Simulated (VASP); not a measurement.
Wanted: the native input for a VASP 6.6.1 run.

```yaml
Task: relaxation of cell and atoms
Functional: PBE
Potentials_or_basis: VASP PAW PBE potentials, release 64 (Zr_sv, Al, N)
Cutoff: 600 eV
k_mesh: 3 × 3 × 3
Occupations: gaussian, width 0.15 eV
Spin: no spin polarisation
Dipole_correction: no
Further_INCAR_settings: ALGO = Normal; EDIFF = 1e-07; IBRION = 2; EDIFFG = -0.08; NSW = 36; ISIF = 3
```

The structure of Zr3AlN3 lies in POSCAR:

```
Zr3AlN3
1.0
    3.1009628500      1.7903417400      3.2089734700
   -3.1009628500      1.7903417400      3.2089734700
    0.0000000000     -3.5806834700      3.2089734700
Zr Al N
3 1 3
Direct
    0.0000000000      0.0000000000      0.5000000000
    0.5000000000      0.0000000000      0.0000000000
    0.0000000000      0.5000000000      0.0000000000
    0.5000000000      0.5000000000      0.5000000000
    0.5000000000      0.5000000000      0.0000000000
    0.0000000000      0.5000000000      0.5000000000
    0.5000000000      0.0000000000      0.5000000000
```

The cell was generated, and may not be a known phase.

One way to write it, as run:

INCAR

```
SYSTEM = Zr3AlN3
PREC = Accurate ; ENCUT = 600
EDIFF = 1E-7 ; ISMEAR = 0
SIGMA = 0.15 ; LREAL = .FALSE.
LASPH = .TRUE. ; NELM = 120
ALGO = Normal ; ISIF = 3
LWAVE = .FALSE. ; LCHARG = .FALSE.
GGA = PE ; IBRION = 2
NSW = 36 ; EDIFFG = -0.08
GGA_COMPAT = .FALSE. ; NELMIN = 4
```

KPOINTS

```
Automatic mesh
0
G
  3 3 3
  0 0 0
```

Potentials or basis: VASP PAW PBE potentials, release 64 (Zr_sv, Al, N).

Launch:

```console
$ cat potpaw_PBE.64/Zr_sv/POTCAR potpaw_PBE.64/Al/POTCAR potpaw_PBE.64/N/POTCAR > POTCAR
$ mpirun -np 1 vasp_std > vasp.out
```

Results of the run:

* Relaxed volume: 13.15 Å³/atom
* Relaxed cell: a = 4.515 Å, b = 4.515 Å, c = 4.515 Å, α = 89.66°, β = 89.66°, γ = 89.66°
* Space group after relaxing (to 0.1 Å): Pm-3m (No. 221)
* Energy gained by relaxing: 408.0 meV/atom
* Ionic steps: 4
* Pressure after relaxing: 0.0 GPa
* Band gap on the k mesh: zero (bands 27 and 28 overlap by 2.30 eV)

Caveat: the k points lie up to 0.46 Å⁻¹ apart in the final cell, too coarse for converged energies and pressures of a metal.

Wall time 2.2 min on 1 thread of Intel(R) Xeon(R) Processor (Emerald Rapids) (shared host), peak memory 0.26 GiB.
